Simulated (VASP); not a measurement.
# HgS (P3_221) in VASP: notebook

The runs below take HgS through single point, with PBE.

Program: VASP 6.6.1. These are calculated values, not measurements. Logs are shortened: lines on timing, memory, paths and dates and some standing lists are left out, and cuts for length are marked.

**1. The cell of the first run**

It takes space group P3_221 (No. 154, trigonal). The conventional cell has a = 4.031 Å, b = 4.031 Å, c = 9.236 Å, α = 90.00°, β = 90.00°, γ = 120.00°. Within 3.2 Å of Hg (site symmetry 2) lie 6 S at 2.30 to 3.20 Å. S (site symmetry 2) has 6 Hg at 2.30 to 3.20 Å within 3.2 Å.

**2. Single point, PBE**

File INCAR:

```
SYSTEM = HgS
ALGO     = Normal         ! electronic algorithm
EDIFF    = 1E-6           ! SCF threshold, eV
ENCUT    = 500            ! plane-wave cutoff, eV
GGA      = PE             ! functional
GGA_COMPAT= .FALSE.      
ISIF     = 2              ! what is computed and relaxed
ISMEAR   = 0              ! smearing method
LASPH    = .TRUE.         ! aspherical terms in the spheres
LCHARG   = .TRUE.         ! write CHGCAR
LELF     = .TRUE.         ! ELF
LREAL    = .FALSE.        ! projectors in reciprocal space
LVHAR    = .TRUE.       
LWAVE    = .FALSE.        ! write WAVECAR
NBANDS   = 36             ! bands
NELM     = 120            ! most SCF steps
PREC     = Accurate       ! precision mode
SIGMA    = 0.01           ! smearing width, eV
```

File KPOINTS:

```
k-points
0
G
  5 5 2
  0 0 0
```

File POSCAR:

```
HgS
1.0
    4.0313806847      0.0000000000      0.0000000000
   -2.0156903423      3.4912777948      0.0000000000
    0.0000000000      0.0000000000      9.2357034938
Hg S
3 3
Direct
    0.7198000000      0.0000000000      0.6666666667
    0.0000000000      0.7198000000      0.3333333333
    0.2802000000      0.2802000000      0.0000000000
    0.4889000000      0.0000000000      0.1666666667
    0.0000000000      0.4889000000      0.8333333333
    0.5111000000      0.5111000000      0.5000000000
```

Potentials or basis: VASP PAW PBE potentials, release 64 (Hg, S).

Started as:

```bash
$ cat potpaw_PBE.64/Hg/POTCAR potpaw_PBE.64/S/POTCAR > POTCAR
$ mpirun -np 1 vasp_std > vasp.out
```

OUTCAR:

```text
SYSTEM = HgS
   EDIFF = 1E-6
   ENCUT = 500
   GGA = PE
   ISIF = 2
   ISMEAR = 0
   LASPH = .TRUE.
   LREAL = .FALSE.
   NELM = 120
   PREC = Accurate

 ion  position               nearest neighbor table
   1  0.720  0.000  0.667-   5 2.30   6 2.30   5 3.01   6 3.01   5 3.20   6 3.20   3 3.65   2 3.65

   2  0.000  0.720  0.333-   4 2.30   6 2.30   4 3.01   6 3.01   6 3.20   4 3.20   3 3.65   1 3.65

   3  0.280  0.280  0.000-   4 2.30   5 2.30   4 3.01   5 3.01   5 3.20   4 3.20   2 3.65   1 3.65

   4  0.489  0.000  0.167-   2 2.30   3 2.30   2 3.01   3 3.01   2 3.20   3 3.20
   5  0.000  0.489  0.833-   1 2.30   3 2.30   1 3.01   3 3.01   3 3.20   1 3.20
   6  0.511  0.511  0.500-   1 2.30   2 2.30   1 3.01   2 3.01   2 3.20   1 3.20

  LATTYP: Found a hexagonal cell.
 ALAT       =     4.0313806847
 C/A-ratio  =     2.2909529554

  Lattice vectors:

 A1 = (   4.0313806847,   0.0000000000,   0.0000000000)
 A2 = (  -2.0156903423,   3.4912777948,   0.0000000000)
 A3 = (   0.0000000000,   0.0000000000,   9.2357034938)

Analysis of symmetry for initial positions (statically):
=====================================================================
 Subroutine PRICEL returns:
 Original cell was already a primitive cell.

 Routine SETGRP: Setting up the symmetry group for a
 hexagonal supercell.

 Subroutine GETGRP returns: Found  6 space group operations
 (whereof  2 operations were pure point group operations)
 out of a pool of 24 trial point group operations.

The static configuration has the point symmetry C_2 .
 The point group associated with its full space group is D_3 .

Analysis of symmetry for dynamics (positions and initial velocities):
=====================================================================
 Subroutine PRICEL returns:
 Original cell was already a primitive cell.

 Routine SETGRP: Setting up the symmetry group for a
 hexagonal supercell.

 Subroutine GETGRP returns: Found  6 space group operations
 (whereof  2 operations were pure point group operations)
 out of a pool of 24 trial point group operations.

The dynamic configuration has the point symmetry C_2 .
 The point group associated with its full space group is D_3 .

 Subroutine INISYM returns: Found  6 space group operations
 (whereof  2 operations are pure point group operations),
 and found     1 'primitive' translations

----------------------------------------------------------------------------------------

                                     Primitive cell

  volume of cell :     129.9895

  direct lattice vectors                    reciprocal lattice vectors
     4.031380685  0.000000000  0.000000000     0.248053974  0.143214041  0.000000000
    -2.015690342  3.491277795  0.000000000     0.000000000  0.286428081  0.000000000
     0.000000000  0.000000000  9.235703494     0.000000000  0.000000000  0.108275455

  length of vectors
     4.031380685  4.031380433  9.235703494     0.286428063  0.286428081  0.108275455

  position of ions in fractional coordinates (direct lattice)
     0.719800000  0.000000000  0.666666667
     1.000000000  0.719800000  0.333333333
     0.280200000  0.280200000  0.000000000
     0.488900000  0.000000000  0.166666667
     1.000000000  0.488900000  0.833333333
     0.511100000  0.511100000  0.500000000

  ion indices of the primitive-cell ions
   primitive index   ion index
                 1           1
                 2           2
                 3           3
                 4           4
                 5           5
                 6           6

----------------------------------------------------------------------------------------

 KPOINTS: k-points

Automatic generation of k-mesh.
 Grid dimensions read from file:
 generate k-points for:    5    5    2

 Generating k-lattice:

  Cartesian coordinates                     Fractional coordinates (reciprocal lattice)
     0.049610795  0.028642808  0.000000000     0.200000000 -0.000000000  0.000000000
     0.000000000  0.057285616  0.000000000     0.000000000  0.200000000  0.000000000
     0.000000000  0.000000000  0.054137728     0.000000000  0.000000000  0.500000000

  Length of vectors
     0.057285613  0.057285616  0.054137728

  Shift w.r.t. Gamma in fractional coordinates (k-lattice)
     0.000000000  0.000000000  0.000000000

 Subroutine IBZKPT returns following result:
 ===========================================

 Found     10 irreducible k-points:

 Following reciprocal coordinates:
            Coordinates               Weight
  0.000000  0.000000  0.000000      1.000000
  0.200000  0.000000  0.000000      6.000000
  0.400000  0.000000  0.000000      6.000000
  0.200000  0.200000  0.000000      6.000000
  0.400000  0.200000  0.000000      6.000000
  0.000000  0.000000  0.500000      1.000000
  0.200000  0.000000  0.500000      6.000000
  0.400000  0.000000  0.500000      6.000000
  0.200000  0.200000  0.500000      6.000000
  0.400000  0.200000  0.500000      6.000000
   k-points           NKPTS =     10   k-points in BZ     NKDIM =     10   number of bands    NBANDS=     36
   number of dos      NEDOS =    301   number of ions     NIONS =      6
   total plane-waves  NPLWV =  63000
   dimension x,y,z NGX =    30 NGY =   30 NGZ =   70
   dimension x,y,z NGXF=    60 NGYF=   60 NGZF=  140
   ions per type =               3   3
   NGX,Y,Z   is equivalent  to a cutoff of  12.37, 12.37, 12.60 a.u.
   NGXF,Y,Z  is equivalent  to a cutoff of  24.74, 24.74, 25.20 a.u.
 SYSTEM =  HgS
   PREC   = accura    normal or accurate (medium, high low for compatibility)
   ISTART =      0    job   : 0-new  1-cont  2-samecut
   ICHARG =      2    charge: 1-file 2-atom 10-const
   ISPIN  =      1    spin polarized calculation?
   LNONCOLLINEAR =      F non collinear calculations
   LSORBIT =      F    spin-orbit coupling
   LASPH  =      T    aspherical Exc in radial PAW
   ENCUT  =  500.0 eV  36.75 Ry    6.06 a.u.   7.35  7.35 16.84*2*pi/ulx,y,z
   NELM   =    120;   NELMIN=  2; NELMDL= -5     # of ELM steps
   EDIFF  = 0.1E-05   stopping-criterion for ELM
   LREAL  =      F    real-space projection
   EDIFFG = 0.1E-04   stopping-criterion for IOM
   NSW    =      0    number of steps for IOM
   IBRION =     -1    ionic relax: 0-MD 1-quasi-New 2-CG
   NFREE  =      0    steps in history (QN), initial steepest desc. (CG)
   ISIF   =      2    stress and relaxation
   ISYM   =      2    0-nonsym 1-usesym 2-fastsym
   POTIM  = 0.5000    time-step for ionic-motion
   TEBEG  =    0.0;   TEEND  =   0.0 temperature during run
   PSTRESS=    0.0 pullay stress
   NELECT =      54.0000    total number of electrons
   NUPDOWN=      -1.0000    fix difference up-down
   EMIN   =  10.00;   EMAX   =-10.00  energy-range for DOS
   EFERMI =   0.00;   METHOD = LEGACY
   ISMEAR =     0;   SIGMA  =   0.01  broadening in eV -4-tet -1-fermi 0-gaus
   EFERMI_NEDOS =   21; number of points for ismear=-14 and -15
   IALGO  =     38    algorithm
   IMIX   =      4    mixing-type and parameters
     AMIX     =   0.40;   BMIX     =  1.00
     AMIX_MAG =   1.60;   BMIX_MAG =  1.00
  volume/ion in A,a.u.               =      21.66       146.20
  Fermi-wavevector in a.u.,A,eV,Ry     =   1.221528  2.308353 20.301663  1.492130
  Thomas-Fermi vector in A             =   2.356707
   LORBIT       =      0    0 simple, 1 ext, 2 COOP (PROOUT), +10 PAW based schemes
   GGA     = PE    functional components
   LHFCALC =     F    Hartree Fock is set to
   AEXX    =    0.0000 exact exchange contribution
   IVDW    =     0    specifies the selected vdW correction
   LEPSILON=     F    determine dielectric tensor
   LRPA    =     F    only Hartree local field effects (RPA)
 non-spin polarized calculation
 Gauss-broadening in eV      SIGMA  =   0.01
  energy-cutoff  :      500.00
  volume of cell :      129.99
 maximum number of plane-waves:      3327
 NGX is ok and might be reduce to    30
   NGX = 15   NGY = 15   NGZ = 33

 number of electron      53.9999998 magnetization

 Free energy of the ion-electron system (eV)
  ---------------------------------------------------
  ext. energy  EPLUGINS =         0.00000000
  ---------------------------------------------------
  free energy    TOTEN  =       -12.86416931 eV

  energy without entropy =      -12.86416931  energy(sigma->0) =      -12.86416931

 E-fermi :   3.2673     XC(G=0): -10.1870

 val. band max:        3.1758563151   @ k =   0.0000   0.0000   0.5000
 cond. band min:       4.9163662124   @ k =   0.0000   0.0000   0.0000
 fundamental gap:      1.7405098973
 Fermi energy:         3.2672607935

 k-point     1 :       0.0000    0.0000    0.0000
  band No.  band energies     occupation
      1     -10.8145      2.00000
      2      -9.6723      2.00000
      3      -9.6723      2.00000
      4      -4.5931      2.00000
      5      -4.5931      2.00000
      6      -4.1097      2.00000
[... 28 lines left out ...]
     35       9.8364      0.00000
     36      10.8780      0.00000

 k-point     2 :       0.2000    0.0000    0.0000
  band No.  band energies     occupation
      1     -10.6048      2.00000
      2      -9.6483      2.00000
      3      -9.5784      2.00000
      4      -4.6827      2.00000
      5      -4.6248      2.00000
      6      -4.0831      2.00000
[... 28 lines left out ...]
     35       9.9558      0.00000
     36      10.3542      0.00000

 k-point     3 :       0.4000    0.0000    0.0000
  band No.  band energies     occupation
      1     -10.2204      2.00000
      2      -9.6188      2.00000
      3      -9.4184      2.00000
      4      -4.6665      2.00000
      5      -4.5645      2.00000
      6      -4.1027      2.00000
[... 28 lines left out ...]
     35      10.5337      0.00000
     36      10.7169      0.00000
[... 196 lines left out ...]
 k-point     9 :       0.2000    0.2000    0.5000
  band No.  band energies     occupation
      1     -10.1145      2.00000
      2     -10.0356      2.00000
      3      -9.1996      2.00000
      4      -5.1334      2.00000
      5      -4.0699      2.00000
      6      -4.0309      2.00000
[... 28 lines left out ...]
     35      10.3504      0.00000
     36      10.5624      0.00000

 k-point    10 :       0.4000    0.2000    0.5000
  band No.  band energies     occupation
      1      -9.9567      2.00000
      2      -9.8661      2.00000
      3      -9.2390      2.00000
      4      -5.0855      2.00000
      5      -4.0817      2.00000
      6      -4.0402      2.00000
[... 28 lines left out ...]
     35      10.0269      0.00000
     36      11.0544      0.00000

------------------------ aborting loop because EDIFF is reached ----------------------------------------

  FORCE on cell =-STRESS in cart. coord.  units (eV):
  Direction    XX          YY          ZZ          XY          YZ          ZX
  --------------------------------------------------------------------------------------
  -------------------------------------------------------------------------------------
  Total        9.3684619      9.3684603     11.7176482      0.0000000      0.0000000      0.0000000
  in kB      115.4704017    115.4703825    144.4251533      0.0000000      0.0000000      0.0000000
  external PRESSURE =     125.1219792 kB  Pullay stress =       0.0000000 kB

 VOLUME and BASIS-vectors are now :
 -----------------------------------------------------------------------------
  energy-cutoff  :      500.00
  volume of cell :      129.99
      direct lattice vectors                 reciprocal lattice vectors
     4.031380685  0.000000000  0.000000000     0.248053974  0.143214041  0.000000000
    -2.015690342  3.491277795  0.000000000     0.000000000  0.286428081  0.000000000
     0.000000000  0.000000000  9.235703494     0.000000000  0.000000000  0.108275455

 POSITION                                       TOTAL-FORCE (eV/Angst)
 -----------------------------------------------------------------------------------
      2.90179      0.00000      6.15714        -0.083365     -0.000000     -0.000000
     -1.45089      2.51302      3.07857         0.041683     -0.072197      0.000000
      0.56480      0.97826      0.00000         0.041683      0.072197      0.000000
      1.97094      0.00000      1.53928         1.277177      0.000000      0.000000
     -0.98547      1.70689      7.69642        -0.638588      1.106067      0.000000
      1.03022      1.78439      4.61785        -0.638588     -1.106067      0.000000
 -----------------------------------------------------------------------------------
    total drift:                               -0.000002     -0.000003      0.000000

  FREE ENERGIE OF THE ION-ELECTRON SYSTEM (eV)
  ---------------------------------------------------
  free  energy   TOTEN  =       -12.8641693084 eV

  energy  without entropy=      -12.8641693084  energy(sigma->0) =      -12.86416931
```

Wall time 44 s (1 thread of Intel Xeon Platinum 8124M at 3.00GHz (Skylake/Cascade Lake), shared host); peak memory 0.24 GiB.

Results:

```yaml
Free_energy: -12.8642 eV
Pressure: 12.5 GPa
Largest_force: 1.277 eV/Å
Band_gap_on_the_k_mesh: 1.74 eV (least direct gap 1.76 eV)
```

Forces on the atoms (eV/Å):
```
Hg  -0.083  0.000  0.000
Hg   0.042 -0.072  0.000
Hg   0.042  0.072  0.000
S    1.277  0.000  0.000
S   -0.639  1.106  0.000
S   -0.639 -1.106  0.000
```

Caveat: the cell stands under pressure; spin-orbit coupling is left out, which moves the levels of the heavy elements; an odd mesh through Γ misses points on the zone boundary, where band edges can lie; forces of over 1 eV/Å act on the atoms, so gaps and moduli don't describe the material at rest.

**3. Single point, PBE**

This run uses another cell than the first one, of 22.29 Å³/atom.

File INCAR:

```
SYSTEM = HgS
ALGO = Normal
EDIFF = 1E-6
ENCUT = 500
GGA = PE
GGA_COMPAT = .FALSE.
ISIF = 2
ISMEAR = 0
LASPH = .TRUE.
LCHARG = .FALSE.
LREAL = .FALSE.
LWAVE = .FALSE.
NBANDS = 36
NELM = 120
PREC = Accurate
SIGMA = 0.01
```

KPOINTS is that of step 2.

POSCAR, as its differences from that of step 2:

```diff
@@ -2,5 +2,5 @@
 1.0
-    4.0313806847      0.0000000000      0.0000000000
-   -2.0156903423      3.4912777948      0.0000000000
-    0.0000000000      0.0000000000      9.2357034938
+    4.0699608344      0.0000000000      0.0000000000
+   -2.0349804172      3.5246891818      0.0000000000
+    0.0000000000      0.0000000000      9.3240888019
 Hg S
```

Potentials or basis: VASP PAW PBE potentials, release 64 (Hg, S).

Started as:

```bash
$ cat potpaw_PBE.64/Hg/POTCAR potpaw_PBE.64/S/POTCAR > POTCAR
$ mpirun -np 1 vasp_std > vasp.out
```

Run time: 39 s. Hardware: 1 thread of Intel Xeon Platinum 8124M at 3.00GHz (Skylake/Cascade Lake), shared host; peak memory 0.24 GiB.

It converged, with:

- Free energy: -13.1242 eV
- Pressure: 9.5 GPa
- Largest force: 0.958 eV/Å
- Band gap on the k mesh: 1.64 eV (least direct gap 1.65 eV)

Forces in eV/Å, atoms in the order of the input:
```
Hg  -0.050  0.000  0.000
Hg   0.025 -0.043  0.000
Hg   0.025  0.043  0.000
S    0.958  0.000  0.000
S   -0.479  0.830  0.000
S   -0.479 -0.830  0.000
```

Stress tensor (GPa, compression positive):
```
 8.81  0.00  0.00
 0.00  8.81  0.00
 0.00  0.00 10.82
```

Levels at points of the mesh, in eV from the valence-band top:
```
           k point  band 23  band 24  band 25  band 26  band 27  band 28  band 29  band 30  band 31  band 32
(0.00, 0.00, 0.00)    -1.53    -1.33    -0.38    -0.01    -0.01     1.64     3.45     3.45     5.11     5.11
(0.00, 0.00, 0.50)    -1.37    -1.37    -0.10     0.00     0.00     2.59     2.59     2.93     5.12     5.90
```

Caveat: the cell stands under pressure; spin-orbit coupling is left out, which moves the levels of the heavy elements; an odd mesh through Γ misses points on the zone boundary, where band edges can lie.

(Continued in part 2 of 2.)
